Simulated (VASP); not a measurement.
# NaF (Fm-3m) in VASP: elastic constants with LDA

Aim: the elastic constants of NaF with LDA.

Everything below comes from runs of VASP 6.6.1. Logs are shortened: lines on timing, memory, paths and dates and some standing lists are left out, and cuts for length are marked.

### 1 The cell of the first run

Symmetry: Fm-3m, No. 225, cubic system. Conventional cell: a = 4.457 Å, b = 4.457 Å, c = 4.457 Å, α = 90.00°, β = 90.00°, γ = 90.00°. Na (site symmetry m-3m) has 6 F at 2.23 Å within 2.9 Å. Within 2.9 Å of F (site symmetry m-3m) lie 6 Na at 2.23 Å.

### 2 Elastic constants, LDA

INCAR

```
PREC     = Accurate       # precision mode
ENCUT    = 600            # plane-wave cutoff, eV
EDIFF    = 1E-8           # SCF threshold, eV
ISMEAR   = -4             # smearing method
SIGMA    = 0.1            # smearing width, eV
LREAL    = False          # projectors in reciprocal space
LASPH    = True           # aspherical terms in the spheres
NELM     = 120            # most SCF steps
ALGO     = Normal         # electronic algorithm
ISIF     = 3              # what is computed and relaxed
LWAVE    = False          # write WAVECAR
LCHARG   = False          # write CHGCAR
NBANDS   = 14             # bands
IBRION   = 6              # ionic algorithm
NFREE    = 2            
POTIM    = 0.015          # step
NSW      = 1              # ionic steps
GGA_COMPAT= False
```

KPOINTS

```
regular mesh
0
Gamma
  10 10 10
```

POSCAR

```
NaF
1.0
    0.0000000000      2.2286587461      2.2286587461
    2.2286587461      0.0000000000      2.2286587461
    2.2286587461      2.2286587461      0.0000000000
Na F
1 1
Direct
    0.0000000000      0.0000000000      0.0000000000
    0.5000000000      0.5000000000      0.5000000000
```

Potentials or basis: VASP PAW LDA potentials, release 64 (Na_pv, F).

Command:

```bash
> cat potpaw_LDA.64/Na_pv/POTCAR potpaw_LDA.64/F/POTCAR > POTCAR
> mpirun -np 1 vasp_std > vasp.out
```

OUTCAR:

```text
PREC = Accurate
   ENCUT = 600
   EDIFF = 1E-8
   ISMEAR = -4
   LREAL = False
   LASPH = True
   NELM = 120
   ISIF = 3
   IBRION = 6
   NFREE = 2
   POTIM = 0.015
   NSW = 1

 ion  position               nearest neighbor table
   1  0.000  0.000  0.000-   2 2.23   2 2.23   2 2.23   2 2.23   2 2.23   2 2.23
   2  0.500  0.500  0.500-   1 2.23   1 2.23   1 2.23   1 2.23   1 2.23   1 2.23

  LATTYP: Found a face centered cubic cell.
 ALAT       =     4.4573174922

  Lattice vectors:

 A1 = (   0.0000000000,   2.2286587461,   2.2286587461)
 A2 = (   2.2286587461,   0.0000000000,   2.2286587461)
 A3 = (   2.2286587461,   2.2286587461,   0.0000000000)

Analysis of symmetry for initial positions (statically):
=====================================================================
 Subroutine PRICEL returns:
 Original cell was already a primitive cell.

 Routine SETGRP: Setting up the symmetry group for a
 face centered cubic supercell.

 Subroutine GETGRP returns: Found 48 space group operations
 (whereof 48 operations were pure point group operations)
 out of a pool of 48 trial point group operations.

The static configuration has the point symmetry O_h .

Analysis of symmetry for dynamics (positions and initial velocities):
=====================================================================
 Subroutine PRICEL returns:
 Original cell was already a primitive cell.

 Routine SETGRP: Setting up the symmetry group for a
 face centered cubic supercell.

 Subroutine GETGRP returns: Found 48 space group operations
 (whereof 48 operations were pure point group operations)
 out of a pool of 48 trial point group operations.

The dynamic configuration has the point symmetry O_h .

 Subroutine INISYM returns: Found 48 space group operations
 (whereof 48 operations are pure point group operations),
 and found     1 'primitive' translations

----------------------------------------------------------------------------------------

                                     Primitive cell

  volume of cell :      22.1391

  direct lattice vectors                    reciprocal lattice vectors
     0.000000000  2.228658746  2.228658746    -0.224350184  0.224350184  0.224350184
     2.228658746  0.000000000  2.228658746     0.224350184 -0.224350184  0.224350184
     2.228658746  2.228658746  0.000000000     0.224350184  0.224350184 -0.224350184

  length of vectors
     3.151799425  3.151799425  3.151799425     0.388585918  0.388585918  0.388585918

  position of ions in fractional coordinates (direct lattice)
     0.000000000  0.000000000  0.000000000
     0.500000000  0.500000000  0.500000000

  ion indices of the primitive-cell ions
   primitive index   ion index
                 1           1
                 2           2

----------------------------------------------------------------------------------------

 KPOINTS: regular mesh

Automatic generation of k-mesh.
 Grid dimensions read from file:
 generate k-points for:   10   10   10

 Generating k-lattice:

  Cartesian coordinates                     Fractional coordinates (reciprocal lattice)
    -0.022435018  0.022435018  0.022435018     0.100000000  0.000000000  0.000000000
[... 116 lines left out ...]
  Direction    XX          YY          ZZ          XY          YZ          ZX
  --------------------------------------------------------------------------------------
  -------------------------------------------------------------------------------------
  Total        0.2614894      0.2614894      0.2614894     -0.0000000      0.0000000      0.0000000
  in kB       18.9236103     18.9236103     18.9236103     -0.0000000      0.0000000      0.0000000
  external PRESSURE =      18.9236103 kB  Pullay stress =       0.0000000 kB
[... 89 lines left out ...]
  FREE ENERGIE OF THE ION-ELECTRON SYSTEM (eV)
  ---------------------------------------------------
  free  energy   TOTEN  =        -9.3226308137 eV

  energy  without entropy=       -9.3226308137  energy(sigma->0) =       -9.32263081

[... ionic steps 4 to 14 ...]

--------------------------------------- Ionic step       15  -------------------------------------------

 number of electron      13.9999998 magnetization

------------------------ aborting loop because EDIFF is reached ----------------------------------------
[... 67 lines left out ...]
--------------------------------------- Ionic step       17  -------------------------------------------

 number of electron      13.9999999 magnetization

 Free energy of the ion-electron system (eV)
  ---------------------------------------------------
  ext. energy  EPLUGINS =         0.00000000
  ---------------------------------------------------
  free energy    TOTEN  =        -9.32876428 eV

  energy without entropy =       -9.32876428  energy(sigma->0) =       -9.32876428

 E-fermi :  -1.9237     XC(G=0): -10.5425

 val. band max:       -1.9594277540   @ k =   0.0000   0.0000   0.0000
 cond. band min:       4.6615204993   @ k =   0.0000   0.0000   0.0000
 fundamental gap:      6.6209482533
 Fermi energy:        -1.9236697363

 k-point     1 :       0.0000    0.0000    0.0000
  band No.  band energies     occupation
      1     -20.9457      2.00000
      2     -20.3985      2.00000
      3     -20.3985      2.00000
      4     -20.3980      2.00000
      5      -1.9595      2.00000
      6      -1.9595      2.00000
      7      -1.9594      2.00000
      8       4.6615      0.00000
      9      17.3825      0.00000
     10      17.3830      0.00000
     11      17.3830      0.00000
     12      20.4472      0.00000
     13      22.8119      0.00000
     14      22.8121      0.00000
[... 377 lines left out ...]
      1     -21.1797      2.00000
      2     -20.4745      2.00000
      3     -20.4614      2.00000
      4     -19.9914      2.00000
      5      -3.3797      2.00000
      6      -2.4200      2.00000
      7      -2.3507      2.00000
      8       9.1908      0.00000
      9      11.8968      0.00000
     10      15.6004      0.00000
     11      18.6069      0.00000
     12      18.6584      0.00000
     13      25.0854      0.00000
     14      25.7117      0.00000

 [... further k-points ...]

------------------------ aborting loop because EDIFF is reached ----------------------------------------

  FORCE on cell =-STRESS in cart. coord.  units (eV):
  Direction    XX          YY          ZZ          XY          YZ          ZX
  --------------------------------------------------------------------------------------
  -------------------------------------------------------------------------------------
  Total        0.2660185      0.2602119      0.2602119      0.0000000     -0.0000000     -0.0000000
  in kB       19.2513717     18.8311565     18.8311565      0.0000000     -0.0000000     -0.0000000
  external PRESSURE =      18.9712282 kB  Pullay stress =       0.0000000 kB
[... 17 lines left out ...]
  FREE ENERGIE OF THE ION-ELECTRON SYSTEM (eV)
  ---------------------------------------------------
  free  energy   TOTEN  =        -9.3287642785 eV

  energy  without entropy=       -9.3287642785  energy(sigma->0) =       -9.32876428

 INTERNAL STRAIN TENSORS FROM STRAINED CELLS
 ============================================

 INTERNAL STRAIN TENSOR FOR ION    1 for displacements in x,y,z  (eV/Angst):
          X           Y           Z          XY          YZ          ZX
  --------------------------------------------------------------------------------
  x    -0.00000    -0.00000    -0.00000     0.00000    -0.00000     0.00000
  y    -0.00000    -0.00000    -0.00000    -0.00000     0.00000     0.00000
  z    -0.00000     0.00000     0.00000     0.00000    -0.00000     0.00000

 INTERNAL STRAIN TENSORS FROM DISPLACED ATOMS
 ============================================

 INTERNAL STRAIN TENSOR FOR ION    1 for displacements in x,y,z  (eV/Angst):
          X           Y           Z          XY          YZ          ZX
  --------------------------------------------------------------------------------
  x     0.00000     0.00000     0.00000     0.00000     0.00000     0.00000
  y     0.00000     0.00000     0.00000     0.00000     0.00000     0.00000
  z     0.00000     0.00000     0.00000     0.00000     0.00000     0.00000

 INTERNAL STRAIN TENSOR FOR ION    2 for displacements in x,y,z  (eV/Angst):
          X           Y           Z          XY          YZ          ZX
  --------------------------------------------------------------------------------
  x     0.00000     0.00000     0.00000     0.00000     0.00000     0.00000
  y     0.00000     0.00000     0.00000     0.00000     0.00000     0.00000
  z     0.00000     0.00000     0.00000     0.00000     0.00000     0.00000

 Eigenvectors and eigenvalues of the dynamical matrix
 ----------------------------------------------------

   1 f  =    8.965525 THz    56.332054 2PiTHz  299.057720 cm-1    37.078415 meV
             X         Y         Z           dx          dy          dz
      0.000000  0.000000  0.000000     0.000000    0.673129   -0.000000
      2.228659  2.228659  2.228659    -0.000000   -0.739525   -0.000000
[... 21 lines left out ...]
   6 f/i=    0.005763 THz     0.036209 2PiTHz    0.192227 cm-1     0.023833 meV
             X         Y         Z           dx          dy          dz
      0.000000  0.000000  0.000000     0.002762    0.323263   -0.665125
      2.228659  2.228659  2.228659     0.002514    0.294240   -0.605408

--------------------------------------------------------------------------------------------------------

 ELASTIC MODULI CONTR FROM IONIC RELAXATION (kBar)
 Direction    XX          YY          ZZ          XY          YZ          ZX
 --------------------------------------------------------------------------------
 XX           0.0000      0.0000      0.0000      0.0000      0.0000      0.0000
 YY           0.0000      0.0000      0.0000      0.0000      0.0000      0.0000
 ZZ           0.0000      0.0000      0.0000      0.0000      0.0000      0.0000
 XY           0.0000      0.0000      0.0000      0.0000      0.0000      0.0000
 YZ           0.0000      0.0000      0.0000      0.0000      0.0000      0.0000
 ZX           0.0000      0.0000      0.0000      0.0000      0.0000      0.0000
 --------------------------------------------------------------------------------

 TOTAL ELASTIC MODULI (kBar)
 Direction    XX          YY          ZZ          XY          YZ          ZX
 --------------------------------------------------------------------------------
 XX        1556.0575    248.3217    248.3217      0.0000      0.0000     -0.0000
 YY         248.3217   1556.0575    248.3217      0.0000     -0.0000      0.0000
 ZZ         248.3217    248.3217   1556.0575     -0.0000      0.0000     -0.0000
 XY           0.0000      0.0000     -0.0000    283.9357      0.0000     -0.0000
 YZ           0.0000     -0.0000      0.0000      0.0000    283.9357      0.0000
 ZX          -0.0000      0.0000     -0.0000     -0.0000      0.0000    283.9357
 --------------------------------------------------------------------------------
```

It took 21 min on 1 thread of Intel Xeon 8259CL, shared host; peak memory 0.29 GiB.

Results:

```yaml
Elastic_constants_C11_C12_C44: 157, 27, 28 GPa
Voigt_bulk_modulus: 70 GPa
Highest_phonon_frequency_at_Γ_LO-TO_splitting_left_out: 299 cm⁻¹
```

Phonon frequencies in cm⁻¹ (negative: imaginary):
```csv
q point,frequencies
"(0.000, 0.000, 0.000)",0 0 0 299 299 299
```

Elastic tensor in Voigt notation (GPa, in the Cartesian axes of the cell as first typed):
```
157  27  27   0   0   0
 27 157  27   0   0   0
 27  27 157   0   0   0
  0   0   0  28   0   0
  0   0   0   0  28   0
  0   0   0   0   0  28
```

Clamped-ion elastic tensor (GPa):
```
157  27  27   0   0   0
 27 157  27   0   0   0
 27  27 157   0   0   0
  0   0   0  28   0   0
  0   0   0   0  28   0
  0   0   0   0   0  28
```

Pressure term: the cell is under a pressure of 1.9 GPa, the mean of the first three numbers on OUTCAR's first "in kB" line. By convention, VASP's IBRION = 6 tables give the curvature of the energy in logarithmic strain, while the moduli and stability follow from the slopes of stress against strain. In a stressed cell the two differ by the pressure in the nine constants of the upper-left block (C11, C12, …, C33). So 1.9 GPa was added to those nine, and the others, such as C44, are unchanged. That makes C11 157 GPa in place of 156, and the Voigt bulk modulus 70 GPa in place of 68. The table in the OUTCAR excerpt is as VASP printed it.

Caveat: the cell is under stress, which shifts elastic constants.
